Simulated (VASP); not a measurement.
# CsAs2 (P-3m1) in VASP: a series of runs

CsAs2 is run at these levels: PBE; tasks: single point, relaxation of cell and atoms.

All numbers are computed with VASP 6.6.1; they aren't measurements. Logs are shortened: lines on timing, memory, paths and dates and some standing lists are left out, and cuts for length are marked.

## 1. The cell of the first run

The structure is trigonal, space group P-3m1 (No. 164). Conventional cell: a = 4.355 Å, b = 4.355 Å, c = 6.170 Å, α = 90.00°, β = 90.00°, γ = 120.00°. Cs (site symmetry -3m) has 12 As at 3.67 to 4.31 Å and 6 Cs at 4.35 Å within 4.8 Å. Within 3.5 Å of As (site symmetry 3m) lie 3 As at 2.65 Å.

The cell was generated, and may not be a known phase.

## 2. Single point, PBE

INCAR

```
SYSTEM = CsAs2
  ALGO = Normal
  EDIFF = 1E-7
  ENCUT = 520
  GGA = PE
  ISIF = 2
  ISMEAR = 0
  LASPH = .True.
  LCHARG = .False.
  LREAL = .False.
  LWAVE = .False.
  NBANDS = 16
  NELM = 80
  PREC = Accurate
  SIGMA = 0.1
```

KPOINTS

```
k-points
0
Gamma
  6 6 4
  0 0 0
```

POSCAR

```
CsAs2
1.0
    4.3546183635     -0.0000000030      0.0000000000
   -2.1773091791      3.7712101280      0.0000000000
    0.0000000000      0.0000000000      6.1704925711
Cs As
1 2
Direct
    0.0000000000      0.0000000000      0.5000000000
    0.6666666667      0.3333333333      0.0674392730
    0.3333333333      0.6666666667      0.9325607270
```

Potentials or basis: VASP PAW PBE potentials, release 64 (Cs_sv, As).

Command:

```sh
$ cat potpaw_PBE.64/Cs_sv/POTCAR potpaw_PBE.64/As/POTCAR > POTCAR
$ mpirun -np 1 vasp_std > vasp.out
```

OUTCAR:

```text
SYSTEM = CsAs2
   EDIFF = 1E-7
   ENCUT = 520
   GGA = PE
   ISIF = 2
   ISMEAR = 0
   LASPH = .True.
   LREAL = .False.
   NELM = 80
   PREC = Accurate

 ion  position               nearest neighbor table
   1  0.000  0.000  0.500-
   2  0.667  0.333  0.067-   3 2.65   3 2.65   3 2.65
   3  0.333  0.667  0.933-   2 2.65   2 2.65   2 2.65

  LATTYP: Found a hexagonal cell.
 ALAT       =     4.3546183635
 C/A-ratio  =     1.4169996211

  Lattice vectors:

 A1 = (   4.3546183635,  -0.0000000030,   0.0000000000)
 A2 = (  -2.1773091791,   3.7712101280,   0.0000000000)
 A3 = (   0.0000000000,   0.0000000000,   6.1704925711)

Analysis of symmetry for initial positions (statically):
=====================================================================
 Subroutine PRICEL returns:
 Original cell was already a primitive cell.

 Routine SETGRP: Setting up the symmetry group for a
 hexagonal supercell.

 Subroutine GETGRP returns: Found 12 space group operations
 (whereof 12 operations were pure point group operations)
 out of a pool of 24 trial point group operations.

The static configuration has the point symmetry D_3d.

Analysis of symmetry for dynamics (positions and initial velocities):
=====================================================================
 Subroutine PRICEL returns:
 Original cell was already a primitive cell.

 Routine SETGRP: Setting up the symmetry group for a
 hexagonal supercell.

 Subroutine GETGRP returns: Found 12 space group operations
 (whereof 12 operations were pure point group operations)
 out of a pool of 24 trial point group operations.

The dynamic configuration has the point symmetry D_3d.

 Subroutine INISYM returns: Found 12 space group operations
 (whereof 12 operations are pure point group operations),
 and found     1 'primitive' translations

----------------------------------------------------------------------------------------

                                     Primitive cell

  volume of cell :     101.3329

  direct lattice vectors                    reciprocal lattice vectors
     4.354618364 -0.000000003  0.000000000     0.229641249  0.132583437  0.000000000
    -2.177309179  3.771210128  0.000000000     0.000000000  0.265166874  0.000000000
     0.000000000  0.000000000  6.170492571     0.000000000  0.000000000  0.162061616

  length of vectors
     4.354618364  4.354618363  6.170492571     0.265166874  0.265166874  0.162061616

  position of ions in fractional coordinates (direct lattice)
     0.000000000  0.000000000  0.500000000
     0.666666667  0.333333333  0.067439273
     0.333333333  0.666666667  0.932560727

  ion indices of the primitive-cell ions
   primitive index   ion index
                 1           1
                 2           2
                 3           3

----------------------------------------------------------------------------------------

 KPOINTS: k-points

Automatic generation of k-mesh.
 Grid dimensions read from file:
 generate k-points for:    6    6    4

 Generating k-lattice:

  Cartesian coordinates                     Fractional coordinates (reciprocal lattice)
     0.038273542  0.022097239  0.000000000     0.166666667  0.000000000  0.000000000
     0.000000000  0.044194479  0.000000000     0.000000000  0.166666667  0.000000000
     0.000000000  0.000000000  0.040515404     0.000000000  0.000000000  0.250000000

  Length of vectors
     0.044194479  0.044194479  0.040515404

  Shift w.r.t. Gamma in fractional coordinates (k-lattice)
     0.000000000  0.000000000  0.000000000

 Subroutine IBZKPT returns following result:
 ===========================================

 Found     24 irreducible k-points:

 Following reciprocal coordinates:
            Coordinates               Weight
  0.000000  0.000000  0.000000      1.000000
  0.166667 -0.000000  0.000000      6.000000
  0.333333  0.000000  0.000000      6.000000
  0.500000 -0.000000  0.000000      3.000000
  0.166667  0.166667  0.000000      6.000000
  0.333333  0.166667  0.000000     12.000000
[... 16 lines left out ...]
  0.333333  0.166667  0.500000     12.000000
  0.333333  0.333333  0.500000      2.000000
   k-points           NKPTS =     24   k-points in BZ     NKDIM =     24   number of bands    NBANDS=     16
   number of dos      NEDOS =    301   number of ions     NIONS =      3
   total plane-waves  NPLWV =  49152
   dimension x,y,z NGX =    32 NGY =   32 NGZ =   48
   dimension x,y,z NGXF=    64 NGYF=   64 NGZF=   96
   ions per type =               1   2
   NGX,Y,Z   is equivalent  to a cutoff of  12.22, 12.22, 12.93 a.u.
   NGXF,Y,Z  is equivalent  to a cutoff of  24.43, 24.43, 25.86 a.u.
 SYSTEM =  CsAs2
   PREC   = accura    normal or accurate (medium, high low for compatibility)
   ISTART =      0    job   : 0-new  1-cont  2-samecut
   ICHARG =      2    charge: 1-file 2-atom 10-const
   ISPIN  =      1    spin polarized calculation?
   LNONCOLLINEAR =      F non collinear calculations
   LSORBIT =      F    spin-orbit coupling
   LASPH  =      T    aspherical Exc in radial PAW
   ENCUT  =  520.0 eV  38.22 Ry    6.18 a.u.   8.10  8.10 11.47*2*pi/ulx,y,z
   NELM   =     80;   NELMIN=  2; NELMDL= -5     # of ELM steps
   EDIFF  = 0.1E-06   stopping-criterion for ELM
   LREAL  =      F    real-space projection
   EDIFFG = 0.1E-05   stopping-criterion for IOM
   NSW    =      0    number of steps for IOM
   IBRION =     -1    ionic relax: 0-MD 1-quasi-New 2-CG
   NFREE  =      0    steps in history (QN), initial steepest desc. (CG)
   ISIF   =      2    stress and relaxation
   ISYM   =      2    0-nonsym 1-usesym 2-fastsym
   POTIM  = 0.5000    time-step for ionic-motion
   TEBEG  =    0.0;   TEEND  =   0.0 temperature during run
   PSTRESS=    0.0 pullay stress
   NELECT =      19.0000    total number of electrons
   NUPDOWN=      -1.0000    fix difference up-down
   EMIN   =  10.00;   EMAX   =-10.00  energy-range for DOS
   EFERMI =   0.00;   METHOD = LEGACY
   ISMEAR =     0;   SIGMA  =   0.10  broadening in eV -4-tet -1-fermi 0-gaus
   EFERMI_NEDOS =   21; number of points for ismear=-14 and -15
   IALGO  =     38    algorithm
   IMIX   =      4    mixing-type and parameters
     AMIX     =   0.40;   BMIX     =  1.00
     AMIX_MAG =   1.60;   BMIX_MAG =  1.00
  volume/ion in A,a.u.               =      33.78       227.94
  Fermi-wavevector in a.u.,A,eV,Ry     =   0.937006  1.770685 11.945652  0.877981
  Thomas-Fermi vector in A             =   2.064073
   LORBIT       =      0    0 simple, 1 ext, 2 COOP (PROOUT), +10 PAW based schemes
   GGA     = PE    functional components
   LHFCALC =     F    Hartree Fock is set to
   AEXX    =    0.0000 exact exchange contribution
   IVDW    =     0    specifies the selected vdW correction
   LEPSILON=     F    determine dielectric tensor
   LRPA    =     F    only Hartree local field effects (RPA)
 non-spin polarized calculation
 Gauss-broadening in eV      SIGMA  =   0.10
  energy-cutoff  :      520.00
  volume of cell :      101.33
 maximum number of plane-waves:      2746
   NGX = 17   NGY = 17   NGZ = 23

 number of electron      18.9999998 magnetization

 Free energy of the ion-electron system (eV)
  ---------------------------------------------------
  ext. energy  EPLUGINS =         0.00000000
  ---------------------------------------------------
  free energy    TOTEN  =       -10.87097699 eV

  energy without entropy =      -10.86247834  energy(sigma->0) =      -10.86672767

 E-fermi :   2.9988     XC(G=0):  -8.4965

 val. band max:        2.9043276371   @ k =   0.3333   0.0000   0.5000
 cond. band min:       3.0068509747   @ k =   0.1667   0.1667   0.2500
 fundamental gap:      0.1025233376
 Fermi energy:         2.9988322669

 k-point     1 :       0.0000    0.0000    0.0000
  band No.  band energies     occupation
      1     -19.4745      2.00000
      2      -9.7764      2.00000
      3      -6.6370      2.00000
      4      -5.9777      2.00000
      5      -5.9777      2.00000
      6      -3.9131      2.00000
[... 8 lines left out ...]
     15       7.4504      0.00000
     16       7.4504      0.00000

 k-point     2 :       0.1667   -0.0000    0.0000
  band No.  band energies     occupation
      1     -19.4546      2.00000
      2      -9.5700      2.00000
      3      -6.5696      2.00000
      4      -6.1782      2.00000
      5      -6.0283      2.00000
      6      -4.5724      2.00000
[... 8 lines left out ...]
     15       7.9637      0.00000
     16       8.1536      0.00000

 k-point     3 :       0.3333    0.0000    0.0000
  band No.  band energies     occupation
      1     -19.4141      2.00000
      2      -9.0095      2.00000
      3      -6.6101      2.00000
      4      -6.3960      2.00000
      5      -6.1262      2.00000
      6      -5.8039      2.00000
[... 8 lines left out ...]
     15       8.5492      0.00000
     16       8.8333      0.00000

 k-point     4 :       0.5000   -0.0000    0.0000
  band No.  band energies     occupation
      1     -19.3936      2.00000
      2      -8.5365      2.00000
      3      -6.8809      2.00000
      4      -6.5648      2.00000
      5      -6.2207      2.00000
      6      -6.1736      2.00000
[... 8 lines left out ...]
     15       8.7702      0.00000
     16       9.4324      0.00000

 k-point     5 :       0.1667    0.1667    0.0000
  band No.  band energies     occupation
      1     -19.4243      2.00000
      2      -9.1781      2.00000
      3      -6.5040      2.00000
      4      -6.3947      2.00000
      5      -6.1828      2.00000
      6      -5.4323      2.00000
[... 8 lines left out ...]
     15       8.2751      0.00000
     16       8.8526      0.00000

 k-point     6 :       0.3333    0.1667    0.0000
  band No.  band energies     occupation
      1     -19.3936      2.00000
      2      -8.5302      2.00000
      3      -6.9816      2.00000
      4      -6.4939      2.00000
      5      -6.2326      2.00000
      6      -6.0870      2.00000
[... 8 lines left out ...]
     15       8.8115      0.00000
     16       9.0142      0.00000

 k-point     7 :       0.3333    0.3333    0.0000
  band No.  band energies     occupation
      1     -19.3834      2.00000
      2      -7.8096      2.00000
      3      -7.8096      2.00000
      4      -6.3297      2.00000
      5      -6.3297      2.00000
      6      -6.1929      2.00000
[... 8 lines left out ...]
     15       7.4797      0.00000
     16       9.1159      0.00000

 k-point     8 :       0.0000    0.0000    0.2500
  band No.  band energies     occupation
      1     -19.4736      2.00000
      2      -9.8461      2.00000
      3      -6.3832      2.00000
      4      -5.9760      2.00000
      5      -5.9760      2.00000
      6      -4.1085      2.00000
[... 8 lines left out ...]
     15       7.1863      0.00000
     16       7.8383      0.00000

 k-point     9 :       0.1667   -0.0000    0.2500
  band No.  band energies     occupation
      1     -19.4538      2.00000
      2      -9.6289      2.00000
      3      -6.3765      2.00000
      4      -6.1555      2.00000
      5      -6.0259      2.00000
      6      -4.7124      2.00000
[... 8 lines left out ...]
     15       7.6911      0.00000
     16       7.8399      0.00000
[... 172 lines left out ...]
 k-point    19 :       0.1667   -0.0000    0.5000
  band No.  band energies     occupation
      1     -19.4530      2.00000
      2      -9.6816      2.00000
      3      -6.2559      2.00000
      4      -6.0852      2.00000
      5      -6.0224      2.00000
      6      -4.7843      2.00000
[... 8 lines left out ...]
     15       7.4872      0.00000
     16       8.5069      0.00000

 k-point    20 :       0.3333    0.0000    0.5000
  band No.  band energies     occupation
      1     -19.4131      2.00000
      2      -9.0366      2.00000
      3      -6.7729      2.00000
      4      -6.2690      2.00000
      5      -6.1156      2.00000
      6      -5.7153      2.00000
[... 8 lines left out ...]
     15       8.3257      0.00000
     16       8.6175      0.00000

 k-point    21 :       0.5000   -0.0000    0.5000
  band No.  band energies     occupation
      1     -19.3928      2.00000
      2      -8.4025      2.00000
      3      -7.2684      2.00000
      4      -6.7017      2.00000
      5      -6.1608      2.00000
      6      -5.8842      2.00000
[... 8 lines left out ...]
     15       8.8075      0.00000
     16       8.9663      0.00000

 k-point    22 :       0.1667    0.1667    0.5000
  band No.  band energies     occupation
      1     -19.4231      2.00000
      2      -9.2396      2.00000
      3      -6.5957      2.00000
      4      -6.1440      2.00000
      5      -6.1066      2.00000
      6      -5.5661      2.00000
[... 8 lines left out ...]
     15       8.0681      0.00000
     16       8.0869      0.00000

 k-point    23 :       0.3333    0.1667    0.5000
  band No.  band energies     occupation
      1     -19.3928      2.00000
      2      -8.4673      2.00000
      3      -7.0752      2.00000
      4      -6.5449      2.00000
      5      -6.2804      2.00000
      6      -6.0810      2.00000
[... 8 lines left out ...]
     15       8.0735      0.00000
     16       8.2684      0.00000

 k-point    24 :       0.3333    0.3333    0.5000
  band No.  band energies     occupation
      1     -19.3827      2.00000
      2      -7.6895      2.00000
      3      -7.6895      2.00000
      4      -6.5370      2.00000
      5      -6.5370      2.00000
      6      -6.2809      2.00000
[... 8 lines left out ...]
     15       8.1694      0.00000
     16       8.1694      0.00000

------------------------ aborting loop because EDIFF is reached ----------------------------------------

  FORCE on cell =-STRESS in cart. coord.  units (eV):
  Direction    XX          YY          ZZ          XY          YZ          ZX
  --------------------------------------------------------------------------------------
  -------------------------------------------------------------------------------------
  Total        0.0375270      0.0375270      0.0358503      0.0000000     -0.0000000      0.0000000
  in kB        0.5933399      0.5933399      0.5668294      0.0000000     -0.0000000      0.0000000
  external PRESSURE =       0.5845030 kB  Pullay stress =       0.0000000 kB

 VOLUME and BASIS-vectors are now :
 -----------------------------------------------------------------------------
  energy-cutoff  :      520.00
  volume of cell :      101.33
      direct lattice vectors                 reciprocal lattice vectors
     4.354618364 -0.000000003  0.000000000     0.229641249  0.132583437  0.000000000
    -2.177309179  3.771210128  0.000000000     0.000000000  0.265166874  0.000000000
     0.000000000  0.000000000  6.170492571     0.000000000  0.000000000  0.162061616

 POSITION                                       TOTAL-FORCE (eV/Angst)
 -----------------------------------------------------------------------------------
      0.00000      0.00000      3.08525        -0.000000     -0.000000      0.000000
      2.17731      1.25707      0.41613        -0.000000     -0.000000      0.010833
      0.00000      2.51414      5.75436         0.000000      0.000000     -0.010833
 -----------------------------------------------------------------------------------
    total drift:                                0.000000     -0.000000      0.000000

  FREE ENERGIE OF THE ION-ELECTRON SYSTEM (eV)
  ---------------------------------------------------
  free  energy   TOTEN  =       -10.8709769899 eV

  energy  without entropy=      -10.8624783448  energy(sigma->0) =      -10.86672767
```

Run time: 22 s. Hardware: 1 thread of Intel Xeon Platinum 8488C (Sapphire Rapids), shared host; peak memory 0.22 GiB.

What came out:

```
Free energy            : -10.8710 eV
Pressure               : 0.1 GPa
Largest force          : 0.011 eV/Å
Band gap on the k mesh : zero (an odd number of electrons rules out a gap without spin polarisation)
```

Forces on the atoms (eV/Å):
```
Cs   0.000  0.000  0.000
As   0.000  0.000  0.011
As   0.000  0.000 -0.011
```

Levels at points of the mesh, in eV from the Fermi level:
| k point | band 7 | band 8 | band 9 | band 10 | band 11 | band 12 | band 13 | band 14 |
| --- | --- | --- | --- | --- | --- | --- | --- | --- |
| (0.00, 0.00, 0.00) | -2.58 | -2.58 | -1.69 | -0.55 | 1.29 | 1.29 | 2.70 | 4.20 |
| (0.50, 0.00, 0.00) | -3.50 | -3.47 | -1.22 | -0.70 | 1.81 | 2.58 | 3.60 | 5.45 |
| (0.00, 0.00, 0.50) | -2.53 | -2.53 | -2.44 | 0.59 | 0.95 | 0.95 | 2.15 | 3.96 |
| (0.50, 0.00, 0.50) | -3.62 | -2.93 | -1.91 | -0.15 | 2.25 | 2.89 | 3.40 | 5.39 |

Caveat: spin-orbit coupling is left out, which moves the levels of the heavy elements; an odd number of electrons without spin polarisation forces a metal; a magnetic or distorted state may lie lower.

(Part 1 of 2 ends here.)

The gap in the log of VASP goes by the Fermi energy; the results here count the filled bands.